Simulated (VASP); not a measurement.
# CrTeSe in VASP: notebook, part 2 of 2

VASP 6.6.1. The steps go on from the part before.

**3. Single point, PBEsol**

This run uses another cell than the first one.

The input, INCAR:

```
PREC = Accurate
ENCUT = 520
EDIFF = 1E-7
ISMEAR = -1
SIGMA = 0.02
LREAL = F
LASPH = T
NELM = 80
ALGO = Normal
ISIF = 2
LWAVE = F
LCHARG = F
LDIPOL = T
IDIPOL = 3
DIPOL = 0.5 0.5 0.293
GGA = PS
NBANDS = 19
```

The input, KPOINTS:

```
Automatic mesh
0
Gamma
  12 12 1
```

The input, POSCAR:

```
CrTeSe
1.0
    3.2892508782      0.0000000000      0.0000000000
   -1.6446254391      2.8485748199      0.0000000000
    0.0000000000      0.0000000000     30.7528300408
Cr Se Te
1 1 1
Direct
    0.3333333333      0.6666666667      0.2955282653
    0.6666666667      0.3333333333      0.3442189712
    0.6666666667      0.3333333333      0.2382207412
```

Potentials or basis: VASP PAW PBE potentials, release 64 (Cr_pv, Se, Te).

Run with:

```
> cat potpaw_PBE.64/Cr_pv/POTCAR potpaw_PBE.64/Se/POTCAR potpaw_PBE.64/Te/POTCAR > POTCAR
> mpirun -np 1 vasp_std > vasp.out
```

OUTCAR:

```text
PREC = Accurate
   ENCUT = 520
   EDIFF = 1E-7
   ISMEAR = -1
   LREAL = F
   LASPH = T
   NELM = 80
   ISIF = 2
   GGA = PS

 ion  position               nearest neighbor table
   1  0.333  0.667  0.296-   2 2.42   2 2.42   2 2.42   3 2.59   3 2.59   3 2.59
   2  0.667  0.333  0.344-   1 2.42   1 2.42   1 2.42
   3  0.667  0.333  0.238-   1 2.59   1 2.59   1 2.59

  LATTYP: Found a hexagonal cell.
 ALAT       =     3.2892508782
 C/A-ratio  =     9.3494936019

  Lattice vectors:

 A1 = (   3.2892508782,   0.0000000000,   0.0000000000)
 A2 = (  -1.6446254391,   2.8485748199,   0.0000000000)
 A3 = (   0.0000000000,   0.0000000000,  30.7528300408)

Analysis of symmetry for initial positions (statically):
=====================================================================
 Subroutine PRICEL returns:
 Original cell was already a primitive cell.

 Routine SETGRP: Setting up the symmetry group for a
 hexagonal supercell.

 Subroutine GETGRP returns: Found  6 space group operations
 (whereof  6 operations were pure point group operations)
 out of a pool of 24 trial point group operations.

The static configuration has the point symmetry C_3v.

Analysis of symmetry for dynamics (positions and initial velocities):
=====================================================================
 Subroutine PRICEL returns:
 Original cell was already a primitive cell.

 Routine SETGRP: Setting up the symmetry group for a
 hexagonal supercell.

 Subroutine GETGRP returns: Found  6 space group operations
 (whereof  6 operations were pure point group operations)
 out of a pool of 24 trial point group operations.

The dynamic configuration has the point symmetry C_3v.

 Subroutine INISYM returns: Found  6 space group operations
 (whereof  6 operations are pure point group operations),
 and found     1 'primitive' translations

[... 112 lines left out ...]
  Fermi-wavevector in a.u.,A,eV,Ry     =   0.714949  1.351059  6.954655  0.511153
  Thomas-Fermi vector in A             =   1.802983
   LORBIT       =      0    0 simple, 1 ext, 2 COOP (PROOUT), +10 PAW based schemes
   GGA     = PS    functional components
   LHFCALC =     F    Hartree Fock is set to
   AEXX    =    0.0000 exact exchange contribution
   IVDW    =     0    specifies the selected vdW correction
   LEPSILON=     F    determine dielectric tensor
   LRPA    =     F    only Hartree local field effects (RPA)
 non-spin polarized calculation
  energy-cutoff  :      520.00
  volume of cell :      288.14
 maximum number of plane-waves:      7816
   NGX = 13   NGY = 13   NGZ =115

 number of electron      23.9999991 magnetization

 dipolmoment           0.000000      0.000000      0.040927 electrons x Angstroem

 Free energy of the ion-electron system (eV)
  ---------------------------------------------------
  ext. energy  EPLUGINS =         0.00000000
  ---------------------------------------------------
  free energy    TOTEN  =       -18.41058594 eV

  energy without entropy =      -18.41058594  energy(sigma->0) =      -18.41058594

 E-fermi :  -2.1857     XC(G=0):  -2.6399

 val. band max:       -2.5546054529   @ k =   0.3333   0.3333   0.0000
 cond. band min:      -1.8333172048   @ k =   0.3333   0.3333   0.0000
 fundamental gap:      0.7212882481
 Fermi energy:        -2.1857331258

 k-point     1 :       0.0000    0.0000    0.0000
  band No.  band energies     occupation
      1     -45.2030      2.00000
      2     -45.1257      2.00000
      3     -45.1257      2.00000
      4     -16.6951      2.00000
      5     -15.4958      2.00000
      6      -7.9699      2.00000
[... 395 lines left out ...]
      6      -7.3875      2.00000
[... 11 lines left out ...]
     18       2.7803      0.00000
     19       5.2301      0.00000

------------------------ aborting loop because EDIFF is reached ----------------------------------------

 vacuum level on the upper side and lower side of the slab       (xc-potential included)         0.382        -0.395

  FORCE on cell =-STRESS in cart. coord.  units (eV):
  Direction    XX          YY          ZZ          XY          YZ          ZX
  --------------------------------------------------------------------------------------
  -------------------------------------------------------------------------------------
  Total        0.0208260      0.0208260      0.0418802      0.0000000     -0.0000000     -0.0000000
  in kB        0.1157994      0.1157994      0.2328677      0.0000000     -0.0000000     -0.0000000
  external PRESSURE =       0.1548222 kB  Pullay stress =       0.0000000 kB

 VOLUME and BASIS-vectors are now :
 -----------------------------------------------------------------------------
  energy-cutoff  :      520.00
  volume of cell :      288.14
      direct lattice vectors                 reciprocal lattice vectors
     3.289250878  0.000000000  0.000000000     0.304020592  0.175526371  0.000000000
    -1.644625439  2.848574820  0.000000000     0.000000000  0.351052742  0.000000000
     0.000000000  0.000000000 30.752830041     0.000000000  0.000000000  0.032517333

 POSITION                                       TOTAL-FORCE (eV/Angst)
 -----------------------------------------------------------------------------------
     -0.00000      1.89905      9.08833         0.000000     -0.000000     -0.009011
      1.64463      0.94952     10.58571        -0.000000      0.000000      0.019962
      1.64463      0.94952      7.32596         0.000000     -0.000000     -0.010951
 -----------------------------------------------------------------------------------
    total drift:                                0.000001     -0.000000     -0.000955

  FREE ENERGIE OF THE ION-ELECTRON SYSTEM (eV)
  ---------------------------------------------------
  free  energy   TOTEN  =       -18.4105859414 eV

  energy  without entropy=      -18.4105859409  energy(sigma->0) =      -18.41058594

 vacuum level on the upper side and lower side of the slab         2.957         2.167
```

It took 3.8 min on 1 thread of Oxide Virtual Turin-like, shared host; peak memory 0.42 GiB.

What came out:

```
Free energy            : -18.4106 eV
Largest force          : 0.020 eV/Å
Band gap on the k mesh : 0.72 eV
```

Forces in eV/Å, atoms in the order of the input:
```
Cr   0.000  0.000 -0.009
Se   0.000  0.000  0.020
Te   0.000  0.000 -0.011
```

Levels at points of the mesh, in eV from the valence-band top:
| k point | band 10 | band 11 | band 12 | band 13 | band 14 | band 15 |
| --- | --- | --- | --- | --- | --- | --- |
| (0.00, 0.00, 0.00) | -0.59 | -0.59 | -0.03 | 2.88 | 2.88 | 3.91 |
| (0.50, 0.00, 0.00) | -1.48 | -0.62 | -0.39 | 1.00 | 1.14 | 2.77 |

Caveat: semilocal functionals underestimate gaps, and a narrow one can read as zero; the PAW data sets were made with another functional, which shifts forces and pressure a little; spin-orbit coupling is left out, which moves the levels of the heavy elements.
